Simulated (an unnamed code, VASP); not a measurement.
# Al in VASP and in the unnamed code

```
Al
1.0
     0.00000   -1.99136   -1.99136
    -1.99136    0.00000   -1.99136
     1.99136    1.99136   -3.98273
Al
2
Direct
  0.53844 0.53844 0.50000
  0.96156 0.96156 0.00000
```

Change from the starting cell: mode 4 (151.9 1/cm) frozen in, largest displacement +0.188 Å.

Alike in both runs: task single point; functional PBE; dispersion D3(BJ); k mesh 24 × 24 × 24; occupations gaussian, width 0.15 eV; no spin polarisation.

|  | VASP | unnamed code |
| --- | --- | --- |
| version | VASP 6.6.1 | unnamed code |
| potentials or method | VASP PAW PBE potentials, release 64 (Al) | scalar-relativistic, plane waves, PAW |
| plane-wave cutoff (eV) | 520 | 420 |
| valence electrons in the cell | 6 | 6 |

|  | VASP | unnamed code | unnamed code less VASP |
| --- | --- | --- | --- |
| gap on the k mesh at the Fermi level (eV) | none | none | - |
| pressure (GPa) | 1.4 | 1.4 | +0.03 |
| traceless stress, the component that is largest in VASP (GPa) | 2.12 | 2.12 | +0.001 |
| rms of the force components (eV/Å) | 0.234 | 0.234 | +0.0007 |

Atom by atom the forces differ by 0.001 eV/Å (rms over components). A gap of «none» marks a metal or a gap that the smearing closes.

Cost of the runs:

|  | VASP | unnamed code |
| --- | --- | --- |
| wall time | not given | 45 s |
| run on | 1 core | 2 threads |
| processor | AMD EPYC 9R45 (Zen 5) | Intel Xeon at 2.7 GHz |
| launch command | `mpirun -np 1 vasp_std > vasp.out` | `dft run input.yaml --threads 2 --pin off --max-ram 5120MiB --backend cpu --events-out ev --progress --plain --runs-dir out` |

Each run was timed once on a host shared with other jobs, which can slow it. A run may also have computed things that aren't shown. The unnamed code was a development build. These times show the scale of the cost.
